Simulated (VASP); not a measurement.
Input of a VASP 6.6.1 run:

The input INCAR:

```
SYSTEM = InP
PREC = Accurate
ENCUT = 520
EDIFF = 1E-8
ISMEAR = -1
SIGMA = 0.15
LREAL = .False.
LASPH = .True.
NELM = 60
ALGO = Fast
ISIF = 2
LWAVE = .False.
LCHARG = .True.
GGA = PS
NBANDS = 16
IBRION = 8
NSW = 1
```

The input KPOINTS:

```
Automatic mesh
0
Gamma
  14 14 14
  0 0 0
```

POSCAR

```
InP
1.0
    0.0000000000      2.7310715421      2.7310715421
    2.7310715421      0.0000000000      2.7310715421
    2.7310715421      2.7310715421      0.0000000000
In P
1 1
Direct
    0.0000000000      0.0000000000      0.0000000000
    0.5000000000      0.5000000000      0.5000000000
```

Potentials or basis: VASP PAW PBE potentials, release 64 (In_d, P).

Launch:

```bash
$ cat potpaw_PBE.64/In_d/POTCAR potpaw_PBE.64/P/POTCAR > POTCAR
$ mpirun -np 1 vasp_std > vasp.out
```

Task: Predict the highest phonon frequency at Γ, LO-TO splitting left out.

Result: 170 cm⁻¹.

Phonon frequencies in cm⁻¹ (negative: imaginary):
```
              q point        frequencies
(0.000, 0.000, 0.000)  0 0 0 170 170 170
```

The PBEsol phonon run behind this took 14 min of wall time on one MPI rank of AMD EPYC 9755. The host was shared with other jobs, which can slow a run.
